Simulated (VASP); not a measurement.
# AlGa7N8: single point with PBEsol

AlGa7N8:

```
Al Ga N
1.0
     3.17329   -0.00033    5.16412
     3.17329    0.00033   -5.16412
    -3.17329    5.49641   -0.00036
Al Ga N
1 7 8
Direct
  0.16605 0.16701 0.33306
  0.16663 0.16675 0.83364
  0.66661 0.66649 0.33310
  0.66689 0.66701 0.83364
  0.08453 0.58418 0.16746
  0.58328 0.08293 0.16746
  0.08428 0.58199 0.66627
  0.58180 0.08363 0.66543
  0.35038 0.98233 0.33272
  0.85521 0.47814 0.33335
  0.35527 0.97742 0.83358
  0.85616 0.47830 0.83358
  0.27016 0.39087 0.17008
  0.27066 0.38965 0.66031
  0.77921 0.89992 0.17008
  0.77087 0.89537 0.66624
```

| Property | Result |
| --- | --- |
| Program | VASP 6.6.1 |
| Task | single point |
| Functional | PBEsol |
| Potentials or basis | VASP PAW PBE potentials, release 64 (Al, Ga_d, N) |
| Cutoff | 600 eV |
| k mesh | 4 × 4 × 4 |
| Occupations | gaussian, width 0.1 eV |
| Spin | no spin polarisation |
| Dipole correction | no |
| Further INCAR settings | ALGO = Normal; EDIFF = 1e-06; NBANDS = 81 |

The pressure is -0.4 GPa. The largest force is 0.013 eV/Å and the band gap on the k mesh is 2.16 eV.

Forces in eV/Å, atoms in the order of the input:
```
Al   0.000 -0.003  0.001
Ga  -0.004 -0.001  0.001
Ga   0.000  0.003  0.005
Ga   0.004 -0.001  0.001
Ga  -0.003 -0.001 -0.001
Ga   0.003 -0.001 -0.001
Ga   0.000  0.000 -0.001
Ga   0.000  0.002 -0.001
N    0.000  0.001  0.012
N    0.000  0.001 -0.002
N    0.000 -0.001  0.000
N    0.000 -0.001  0.000
N    0.011 -0.005 -0.005
N    0.000  0.012 -0.005
N   -0.011 -0.005 -0.005
N    0.000 -0.001  0.003
```

Levels at points of the mesh, in eV from the valence-band top:
| k point | band 65 | band 66 | band 67 | band 68 | band 69 | band 70 |
| --- | --- | --- | --- | --- | --- | --- |
| (0.00, 0.00, 0.00) | -0.03 | 0.00 | 0.00 | 2.16 | 4.35 | 4.35 |
| (0.50, 0.00, 0.00) | -0.82 | -0.75 | -0.66 | 4.48 | 4.59 | 5.90 |
| (0.00, 0.50, 0.00) | -0.80 | -0.79 | -0.64 | 4.51 | 4.54 | 5.90 |
| (0.50, 0.50, 0.00) | -0.58 | -0.43 | -0.43 | 4.35 | 4.39 | 4.42 |
| (0.00, 0.00, 0.50) | -0.63 | -0.55 | -0.40 | 4.43 | 4.50 | 5.77 |
| (0.50, 0.50, 0.50) | -1.21 | -1.20 | -1.18 | 5.25 | 5.29 | 5.31 |

Run time: 15 min on 1 thread of Oxide Virtual Turin-like Processor, with other jobs on the host, peak memory 0.49 GiB.

Caveat: the PAW data sets were made with another functional, which shifts forces and pressure a little.
